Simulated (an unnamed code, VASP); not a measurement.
**NaCl: VASP beside the unnamed code**

The input POSCAR:

```
NaCl
1.0
    3.9686099038      0.0000000000      0.0000000000
   -1.9843049519      3.4369169944      0.0000000000
    0.0000000000      0.0000000000      6.8689443973
Na Cl
2 2
Direct
    0.0000000000      0.0000000000      0.0000000000
    0.0000000000      0.0000000000      0.5000000000
    0.3333333333      0.6666666667      0.2500000000
    0.6666666667      0.3333333333      0.7500000000
```

INCAR.step1

```
PREC = Accurate
ENCUT = 520
ISMEAR = 0
SIGMA = 0.01
LREAL = F
LASPH = T
NELM = 100
NBANDS = 22
GGA = PE
ALGO = Normal
EDIFF = 1E-4
LWAVE = T
LCHARG = F
```

File INCAR.step2:

```
PREC = Accurate
ENCUT = 520
EDIFF = 1E-6
ISMEAR = 0
SIGMA = 0.01
LREAL = F
LASPH = T
NELM = 100
ALGO = Normal
ISIF = 2
LWAVE = F
LCHARG = T
METAGGA = R2SCAN
LMIXTAU = T
LELF = T
LVHAR = T
NBANDS = 22
ISTART = 1
```

Contents of KPOINTS:

```
Automatic mesh
0
Gamma
  6 6 4
```

Input for the unnamed code:

```yaml
crystal:
  lattice:
    - [3.9686099038, 0.0, 0.0]
    - [-1.9843049519, 3.4369169944, 0.0]
    - [0.0, 0.0, 6.8689443973]
  atoms:
    - { symbol: Na, position: [0.0, 0.0, 0.0] }
    - { symbol: Na, position: [0.0, 0.0, 0.5] }
    - { symbol: Cl, position: [0.3333333333, 0.6666666667, 0.25] }
    - { symbol: Cl, position: [0.6666666667, 0.3333333333, 0.75] }
kpoints:
  mp_grid: { grid: [6, 6, 4] }
hamiltonian:
  xc: r2scan
scf:
  occupations: { method: fixed }
  n_extra_bands: 5
output:
  forces: true
  stress: true
  eigenvalues: true
```

Alike in both runs: task single point; functional r2SCAN; k mesh 6 × 6 × 4; no spin polarisation.

```csv
,VASP,unnamed code
version,VASP 6.6.1,unnamed code
potentials or method,"VASP PAW PBE potentials, release 64 (Na_pv, Cl)","plane waves, PAW"
plane-wave cutoff (eV),520,500
occupations,"gaussian, width 0.01 eV",fixed
valence electrons in the cell,28,32
```

VASP gave:

```
gap on the k mesh at the Fermi level (eV)                     : 5.65
pressure (GPa)                                                : -1.5
traceless stress, the component that is largest in VASP (GPa) : -0.04
```

Question: Which values does the unnamed code return?

Answer: gap on the k mesh at the Fermi level (eV): 5.63; pressure (GPa): -1.4; traceless stress, the component that is largest in VASP (GPa): -0.05.

VASP's potentials were made for PBE, not for r2SCAN. VASP's potentials hold 28 valence electrons a cell and the unnamed code's 32, so a difference there can come from the potentials and not from the codes.

Run times:

- unnamed code: 3.3 s of wall time on 2 threads of an Arm Neoverse V2, started by `dft run input.yaml --threads 2 --pin off --max-ram 2764MiB --backend cpu --events-out ev --progress --plain --runs-dir out`.

Each run was timed once on a shared host, so it is rough. A time includes anything else that the run computed. The unnamed code was a development build. These times show the scale of the cost.
